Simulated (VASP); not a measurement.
# TiGe in VASP: further runs, part 2 of 2

VASP 6.6.1.

### 3 Single point, PBE

INCAR reads:

```
PREC     = Accurate       # precision mode
ENCUT    = 500            # plane-wave cutoff, eV
EDIFF    = 1E-6           # SCF threshold, eV
ISMEAR   = 0              # smearing method
SIGMA    = 0.1            # smearing width, eV
LREAL    = False          # projectors in reciprocal space
LASPH    = True           # aspherical terms in the spheres
NELM     = 120            # most SCF steps
ALGO     = Normal         # electronic algorithm
ISIF     = 2              # what is computed and relaxed
LWAVE    = False          # write WAVECAR
LCHARG   = True           # write CHGCAR
GGA      = PE             # functional
LELF     = True           # ELF
LVHAR    = True         
NBANDS   = 20             # bands
GGA_COMPAT= False
```

KPOINTS reads:

```
Automatic mesh
0
Gamma
  6 6 4
```

POSCAR reads:

```
TiGe
1.0
    2.3055614838     -1.8637035525      0.0000000000
    2.3055614838      1.8637035525      0.0000000000
   -0.3742807600      0.0000000000      3.7610618357
Ti Ge
1 1
Direct
    0.5000000000      0.5000000000      0.0000000000
    0.0000000000      0.0000000000      0.5000000000
```

Potentials or basis: VASP PAW PBE potentials, release 64 (Ti_sv, Ge_d).

Command:

```
cat potpaw_PBE.64/Ti_sv/POTCAR potpaw_PBE.64/Ge_d/POTCAR > POTCAR
mpirun -np 1 vasp_std > vasp.out
```

OUTCAR:

```text
PREC = Accurate
   ENCUT = 500
   EDIFF = 1E-6
   ISMEAR = 0
   LREAL = False
   LASPH = True
   NELM = 120
   ISIF = 2
   GGA = PE

 ion  position               nearest neighbor table
   1  0.500  0.500  0.000-   2 2.65   2 2.65   2 2.65   2 2.65   2 2.83   2 2.83
   2  0.000  0.000  0.500-   1 2.65   1 2.65   1 2.65   1 2.65   1 2.83   1 2.83

  LATTYP: Found a base centered monoclinic cell.
 ALAT       =     4.6111229676
 B/A-ratio  =     0.8083512696
 C/A-ratio  =     0.8196786752
 COS(beta)  =    -0.0990255269

  Lattice vectors:

 A1 = (   2.3055614838,  -1.8637035525,   0.0000000000)
 A2 = (   2.3055614838,   1.8637035525,   0.0000000000)
 A3 = (  -0.3742807600,   0.0000000000,   3.7610618357)

Analysis of symmetry for initial positions (statically):
=====================================================================
 Subroutine PRICEL returns:
 Original cell was already a primitive cell.

 Routine SETGRP: Setting up the symmetry group for a
 base centered monoclinic supercell.

 Subroutine GETGRP returns: Found  4 space group operations
[... 161 lines left out ...]
  ---------------------------------------------------
  free energy    TOTEN  =       -13.28680871 eV

  energy without entropy =      -13.28009430  energy(sigma->0) =      -13.28345150

 E-fermi :   8.8416     XC(G=0): -11.9509

 val. band max:        8.8341805860   @ k =  -0.1667   0.3333   0.2500
 cond. band min:       8.8654017474   @ k =   0.5000   0.3333  -0.0000
 fundamental gap:      0.0312211614
 Fermi energy:         8.8416217918

 k-point     1 :       0.0000    0.0000    0.0000
  band No.  band energies     occupation
      1     -48.1059      2.00000
      2     -24.4937      2.00000
      3     -24.2148      2.00000
      4     -24.1226      2.00000
      5     -15.6091      2.00000
      6     -15.5437      2.00000
[... 541 lines left out ...]
     19      18.2461      0.00000
     20      18.9385      0.00000

 [... further k-points ...]

------------------------ aborting loop because EDIFF is reached ----------------------------------------

  FORCE on cell =-STRESS in cart. coord.  units (eV):
  Direction    XX          YY          ZZ          XY          YZ          ZX
  --------------------------------------------------------------------------------------
  -------------------------------------------------------------------------------------
  Total        0.0385037      0.0975990     -0.0108127      0.0000000      0.0000000      0.1043692
  in kB        1.9086177      4.8379587     -0.5359820      0.0000000      0.0000000      5.1735526
  external PRESSURE =       2.0701981 kB  Pullay stress =       0.0000000 kB

 VOLUME and BASIS-vectors are now :
 -----------------------------------------------------------------------------
  energy-cutoff  :      500.00
  volume of cell :       32.32
      direct lattice vectors                 reciprocal lattice vectors
     2.305561484 -1.863703553  0.000000000     0.216866912 -0.268283011  0.021581435
     2.305561484  1.863703553  0.000000000     0.216866912  0.268283011  0.021581435
    -0.374280760  0.000000000  3.761061836     0.000000000  0.000000000  0.265882361

 POSITION                                       TOTAL-FORCE (eV/Angst)
 -----------------------------------------------------------------------------------
      2.30556      0.00000      0.00000        -0.000000     -0.000000      0.000000
     -0.18714      0.00000      1.88053         0.000000      0.000000      0.000000
 -----------------------------------------------------------------------------------
    total drift:                               -0.000000     -0.000000     -0.000000

  FREE ENERGIE OF THE ION-ELECTRON SYSTEM (eV)
  ---------------------------------------------------
  free  energy   TOTEN  =       -13.2868087118 eV

  energy  without entropy=      -13.2800942974  energy(sigma->0) =      -13.28345150
```

OSZICAR:

```text
N       E                     dE             d eps       ncg     rms          rms(c)
DAV:   1     0.214034979193E+03    0.21403E+03   -0.13440E+04  2064   0.295E+03
DAV:   2     0.134169413757E+02   -0.20062E+03   -0.19530E+03  1884   0.556E+02
DAV:   3    -0.133223596068E+02   -0.26739E+02   -0.26319E+02  2816   0.139E+02
DAV:   4    -0.148712044249E+02   -0.15488E+01   -0.15244E+01  2516   0.276E+01
DAV:   5    -0.149060905182E+02   -0.34886E-01   -0.34883E-01  2420   0.393E+00    0.102E+01
DAV:   6    -0.134682828377E+02    0.14378E+01   -0.87426E+00  2028   0.254E+01    0.320E+00
DAV:   7    -0.133039597173E+02    0.16432E+00   -0.10574E+00  2084   0.108E+01    0.211E+00
DAV:   8    -0.132927606739E+02    0.11199E-01   -0.17369E-01  2572   0.450E+00    0.758E-01
DAV:   9    -0.132871488824E+02    0.56118E-02   -0.50684E-02  2080   0.263E+00    0.295E-01
DAV:  10    -0.132868206941E+02    0.32819E-03   -0.41248E-03  2200   0.685E-01    0.357E-02
DAV:  11    -0.132868063413E+02    0.14353E-04   -0.45558E-04  2420   0.275E-01    0.266E-02
DAV:  12    -0.132868083711E+02   -0.20298E-05   -0.15432E-05  2416   0.417E-02    0.121E-02
DAV:  13    -0.132868087118E+02   -0.34066E-06   -0.25010E-06  2104   0.205E-02
   1 F= -.13286809E+02 E0= -.13283452E+02  d E =-.671441E-02
```

stdout:

```text
POSCAR found type information on POSCAR TiGe
 POSCAR found :  2 types and       2 ions
 scaLAPACK will be used
 LDA part: xc-table for (Slater+PW92), standard interpolation
 POSCAR, INCAR and KPOINTS ok, starting setup
 FFT: planning ... GRIDC
 FFT: planning ... GRID_SOFT
 FFT: planning ... GRID
 WAVECAR not read
 entering main loop
```

Wall time 29 s (1 thread of Intel Xeon (Emerald Rapids), shared host); peak memory 0.16 GiB.

What came out:

- Free energy: -13.2868 eV
- Pressure: 0.2 GPa
- Band gap on the k mesh: zero (bands 13 and 14 overlap by 0.47 eV)

Caveat: the k points lie up to 0.42 Å⁻¹ apart.

### 4 Single point, PBE, collinear spin

INCAR reads:

```
SYSTEM = TiGe
PREC = Accurate
ENCUT = 500
EDIFF = 1E-6
ISMEAR = 0
SIGMA = 0.1
LREAL = .False.
LASPH = .True.
NELM = 200
ALGO = Normal
ISIF = 2
LWAVE = .False.
LCHARG = .False.
ISPIN = 2
MAGMOM = 1 0
LORBIT = 11
LMAXMIX = 4
GGA = PE
NBANDS = 24
GGA_COMPAT = .False.
```

KPOINTS reads:

```
regular mesh
0
Gamma
  6 6 4
  0 0 0
```

POSCAR is that of step 3.

Command:

```
cat potpaw_PBE.64/Ti_sv/POTCAR potpaw_PBE.64/Ge_d/POTCAR > POTCAR
mpirun -np 1 vasp_std > vasp.out
```

It took 26 s on 1 thread of Intel Xeon 8481C, shared host; peak memory 0.19 GiB.

It converged, with:

```
Free energy                                           : -13.2868 eV
Pressure                                              : 0.1 GPa
Band gap on the k mesh                                : zero (filled and empty bands overlap)
Net moment                                            : 0.00 μB per cell
Valence electrons inside the program's atomic spheres : Ti 10.27; Ge 12.43
```

Stress tensor (GPa, compression positive):
```
 0.03  0.00  0.52
 0.00  0.34  0.00
 0.52  0.00 -0.18
```

Levels at points of the mesh, in eV from the Fermi level:
Spin up:
```csv
k point,band 10,band 11,band 12,band 13,band 14,band 15,band 16,band 17
"(0.00, 0.00, 0.00)",-11.86,-1.80,-0.97,-0.80,1.39,1.94,2.13,4.30
"(0.50, 0.00, 0.00)",-8.46,-5.96,-2.43,-0.89,1.35,1.72,3.57,5.17
"(0.50, 0.50, 0.00)",-6.96,-3.91,-1.20,-1.03,-0.17,0.22,2.39,2.89
"(0.00, 0.00, 0.50)",-10.53,-6.18,-0.74,0.12,0.76,1.40,2.18,7.26
"(0.50, 0.00, 0.50)",-8.48,-4.35,-2.64,-1.49,1.35,1.61,1.66,2.97
"(0.50, 0.50, 0.50)",-5.19,-4.70,-3.58,-3.04,1.75,2.53,3.25,3.89
```
Spin down:
| k point | band 9 | band 10 | band 11 | band 12 | band 13 | band 14 | band 15 | band 16 | band 17 | band 18 |
| --- | --- | --- | --- | --- | --- | --- | --- | --- | --- | --- |
| (0.00, 0.00, 0.00) | -24.30 | -11.86 | -1.80 | -0.97 | -0.80 | 1.39 | 1.94 | 2.13 | 4.30 | 5.32 |
| (0.50, 0.00, 0.00) | -24.27 | -8.46 | -5.96 | -2.43 | -0.89 | 1.35 | 1.72 | 3.57 | 5.17 | 6.57 |
| (0.50, 0.50, 0.00) | -24.27 | -6.96 | -3.91 | -1.20 | -1.03 | -0.17 | 0.22 | 2.39 | 2.89 | 3.24 |
| (0.00, 0.00, 0.50) | -24.30 | -10.53 | -6.18 | -0.74 | 0.12 | 0.76 | 1.40 | 2.18 | 7.26 | 7.90 |
| (0.50, 0.00, 0.50) | -24.27 | -8.48 | -4.35 | -2.64 | -1.49 | 1.35 | 1.61 | 1.66 | 2.98 | 5.21 |
| (0.50, 0.50, 0.50) | -24.26 | -5.19 | -4.70 | -3.58 | -3.04 | 1.75 | 2.53 | 3.25 | 3.89 | 4.03 |

Caveat: the k points lie up to 0.42 Å⁻¹ apart.

### 5 The runs side by side

| spin | cell | k mesh | smearing | gap on the mesh (eV) | pressure (GPa) |
| --- | --- | --- | --- | --- | --- |
| off | a = 2.966, b = 3.780, c = 5.927 Å, angles 94.4, 102.1, 85.6°, 4 atoms, atomic positions A | 8 × 6 × 4 | gaussian 0.2 eV | none | 0.1 |
| off | a = 2.965, b = 2.965, c = 3.780 Å, angles 94.4, 94.4, 77.9°, 2 atoms, atomic positions B | 6 × 6 × 4 | gaussian 0.1 eV | none | 0.2 |
| collinear | a = 2.965, b = 2.965, c = 3.780 Å, angles 94.4, 94.4, 77.9°, 2 atoms, atomic positions B | 6 × 6 × 4 | gaussian 0.1 eV | none | 0.1 |

Alike in all rows: task single point; level PBE; potentials or basis VASP PAW PBE potentials, release 64 (Ti_sv, Ge_d); cutoff (eV) 500.

Caveats: some runs use coarse meshes.

Total energies depend on the potentials used, so only differences within one code and one set of settings carry meaning.

The gap in the log of VASP goes by the Fermi energy; the results here count the filled bands.